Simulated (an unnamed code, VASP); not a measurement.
**Ti4H: VASP beside the unnamed code**

```
Ti H
1.0
     4.83374    0.00000    0.00000
     0.00000    4.83374    0.00000
     0.00000    0.00000    3.05318
Ti H
4 1
Direct
  0.72176 0.00000 0.78381
  0.27824 0.00000 0.78381
  0.00000 0.72176 0.78381
  0.00000 0.27824 0.78381
  0.50000 0.50000 0.01376
```

Alike in both runs: task relaxation of cell and atoms; functional PBE; k mesh 4 × 4 × 6; occupations gaussian, width 0.1 eV; no spin polarisation.

```csv
,VASP,unnamed code
version,VASP 6.6.1,unnamed code
potentials or method,"VASP PAW PBE potentials, release 64 (Ti_sv, H), cutoff 600 eV","scalar-relativistic, plane waves, PAW"
valence electrons in the cell,49,49
```

```csv
,VASP,unnamed code,unnamed code less VASP
"gap on the k mesh at the Fermi level, each at its own relaxed structure (eV)",none,none,-
relaxed volume (Å³/atom),19.09,19.47,+0.380
relaxed length of the cell vector where the two differ most in proportion (Å),6.063,6.149,+0.0863
```

A gap of «none» marks a metal or a gap that the smearing closes.

Noted on VASP's run: the volume moved by over 15 %.

How long it took:

- unnamed code: 98 s of wall time on 1 thread of an Intel Xeon at 2.7 GHz, started by `dft run input.yaml --threads 1 --pin off --max-ram 2560MiB --backend cpu --events-out ev --progress --plain --runs-dir out`.

Each run was timed once on a host shared with other jobs, which can slow it. The unnamed code's time covers its whole relaxation, of 16 steps. The unnamed code was a development build.
